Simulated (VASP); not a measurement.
SbPt:

```xyz
2
Lattice="0.0000 2.9006 2.9006 2.9006 0.0000 2.9006 2.9006 2.9006 0.0000" Properties=species:S:1:pos:R:3 pbc="T T T"
Pt    0.0000    0.0000    0.0000
Sb    2.9006    2.9006    2.9006
```

- Program: VASP 6.6.1
- Task: relaxation of cell and atoms
- Functional: PBE
- Potentials or basis: VASP PAW PBE potentials, release 64 (Pt, Sb)
- Cutoff: 500 eV
- k mesh: 5 × 5 × 5
- Occupations: fermi-dirac, width 0.1 eV
- Spin: no spin polarisation

At the start: pressure -11.7 GPa; volume 24.40 Å³/atom.

Where does the relaxation end?

Over 4 steps the energy falls by 138.1 meV/atom and the volume is 21.20 Å³/atom (-13.1 %); space group Fm-3m (No. 225, to 0.1 Å) before and after.

The path:
```tsv
step	energy change (eV)	largest force (eV/Å)	pressure (GPa)	volume (Å³)
1	0.0000	0.0000	-11.70	48.81
2	0.0350	0.0000	22.25	37.27
3	-0.2760	0.0000	-0.38	42.52
4	-0.2762	0.0000	-0.03	42.40
```

Final structure:
```
CELL_PARAMETERS angstrom
0.00000 2.76761 2.76761
2.76761 0.00000 2.76761
2.76761 2.76761 0.00000
ATOMIC_POSITIONS crystal
Pt 0.00000 0.00000 0.00000
Sb 0.50000 0.50000 0.50000
```

Caveat: the k points lie up to 0.39 Å⁻¹ apart in the final cell, too coarse for converged energies and pressures of a metal; an odd number of electrons without spin polarisation forces a metal; a magnetic or distorted state may lie lower.

Time and hardware: the PBE cell relaxation behind this (2 atoms in its input) took 41 s of wall time on one MPI rank of Intel Xeon (Emerald Rapids). The command was `mpirun -np 1 vasp_std > vasp.out`. The host was shared, so the time is rough.
